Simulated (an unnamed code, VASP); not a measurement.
# Two plane-wave programs on PtSe2

```
Pt Se
1.0
     3.71731    0.00000    0.00000
    -1.85865    3.21928    0.00000
     0.00000    0.00000    5.82007
Pt Se
1 2
Direct
  0.00000 0.00000 0.00000
  0.66667 0.33333 0.77461
  0.33333 0.66667 0.22539
```

Alike in both runs: task single point; functional PBE; k mesh 6 × 6 × 4; occupations gaussian, width 0.1 eV; no spin polarisation.

|  | VASP | unnamed code |
| --- | --- | --- |
| version | VASP 6.6.1 | unnamed code |
| potentials or method | VASP PAW PBE potentials, release 64 (Pt, Se) | scalar-relativistic, plane waves, PAW |
| plane-wave cutoff (eV) | 500 | 420 |
| valence electrons in the cell | 22 | 50 |

```tsv
	VASP	unnamed code	unnamed code less VASP
gap on the k mesh at the Fermi level (eV)	0.74	0.74	+0.008
least direct gap on the mesh (eV)	1.19	1.20	+0.004
pressure (GPa)	2.3	2.4	+0.02
traceless stress, the component that is largest in VASP (GPa)	-1.03	-1.03	-0.006
rms of the force components (eV/Å)	0.064	0.064	+0.0003
```

Atom by atom the forces differ by 0.000 eV/Å (rms over components). VASP's potentials hold 22 valence electrons a cell and the unnamed code's 50, so a difference there can come from the potentials and not from the codes.

Neither program's run includes spin-orbit coupling.

Run times:

- unnamed code: 0.69 s of wall time on 4 threads of an Arm Neoverse V2, started by `dft run input.yaml --threads 4 --pin off --max-ram 10240MiB --backend cpu --events-out ev --progress --plain --runs-dir out`.

Each time is that of a single run on a shared host, so it is rough. A time includes anything else that the run computed. The unnamed code was a development build.
